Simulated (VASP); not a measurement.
## HfC: single point with LDA

Crystal: HfC.

```
Hf C
1.0
     3.34287    0.01114    0.00000
    -1.66178    2.88944    0.00000
     0.00000    0.00000    5.20271
Hf C
2 2
Direct
  0.66667 0.33333 0.75000
  0.33333 0.66667 0.25000
  0.00000 0.00000 0.00000
  0.00000 0.00000 0.50000
```

```yaml
Program: VASP 6.6.1
Task: single point
Functional: LDA
Potentials_or_basis: VASP PAW LDA potentials, release 64 (Hf_pv, C)
Cutoff: 520 eV
k_mesh: 12 × 12 × 7
Occupations: methfessel-paxton, width 0.05 eV
Spin: no spin polarisation
```

```
Pressure               : -12.5 GPa
Largest force          : 0.003 eV/Å
Band gap on the k mesh : zero (bands 14 and 15 overlap by 1.22 eV)
```

Forces in eV/Å, atoms in the order of the input:
```
Hf   0.003  0.001  0.000
Hf  -0.003 -0.001  0.000
C    0.000  0.000  0.000
C    0.000  0.000  0.000
```

Stress tensor (GPa, compression positive):
```
-12.53  -0.97   0.00
 -0.97 -12.54   0.00
  0.00   0.00 -12.35
```

Levels at points of the mesh, in eV from the Fermi level:
| k point | band 12 | band 13 | band 14 | band 15 | band 16 | band 17 |
| --- | --- | --- | --- | --- | --- | --- |
| (0.00, 0.00, 0.00) | -1.31 | -1.29 | 0.88 | 1.25 | 1.34 | 1.75 |
| (0.50, 0.00, 0.00) | -3.33 | -1.88 | -1.16 | 1.33 | 4.18 | 4.60 |
| (0.00, 0.50, 0.00) | -3.34 | -1.87 | -1.18 | 1.34 | 4.18 | 4.62 |
| (0.50, 0.50, 0.00) | -3.35 | -1.87 | -1.20 | 1.35 | 4.17 | 4.62 |

Wall time 10 min on 1 thread of AMD EPYC 7R43 64-Core Processor (Zen 3), on a shared host, peak memory 0.35 GiB.

Caveat: the cell stands under tension; spin-orbit coupling is left out, which moves the levels of the heavy elements.
